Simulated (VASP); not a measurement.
MgAs2C:

```xyz
4
Lattice="3.0760 0.0000 0.0000 -1.5380 2.6639 0.0000 0.0000 0.0000 8.7288" Properties=species:S:1:pos:R:3 pbc="T T T"
Mg    0.0000    1.7759    0.7022
C     1.5380    0.8880    4.4992
As    0.0000    1.7759    3.5872
As    1.5380    0.8880    6.4870
```

Base run:

```yaml
Program: VASP 6.6.1
Functional: PBE
Potentials_or_basis: VASP PAW PBE potentials, release 64 (Mg, C, As)
Cutoff: 600 eV
k_mesh: 9 × 9 × 2
Occupations: fermi-dirac, width 0.02 eV
Spin: no spin polarisation
```

Its results: band gap on the k mesh zero (bands 8 and 9 overlap by 2.84 eV); pressure 2.1 GPa; largest force 0.500 eV/Å.

Q: The run is repeated on the same cell with these changes: functional from PBE to PBEsol; k mesh from 9 × 9 × 2 to 12 × 12 × 4. What comes out?

A: Band gap on the k mesh zero (bands 8 and 9 overlap by 2.70 eV); pressure -0.7 GPa; largest force 0.301 eV/Å.

Several settings changed at once.

Caveats: the PAW data sets were made with another functional, which shifts forces and pressure a little (at least some runs).

Wall-clock times with 4 atoms in the input: PBE single point, 1.7 min; PBEsol single point, 2.5 min. They ran on one MPI rank of Intel Xeon (Emerald Rapids). Launch command: `mpirun -np 1 vasp_std > vasp.out`. This isn't a like-for-like benchmark. The hosts were shared with other jobs, which can slow a run.
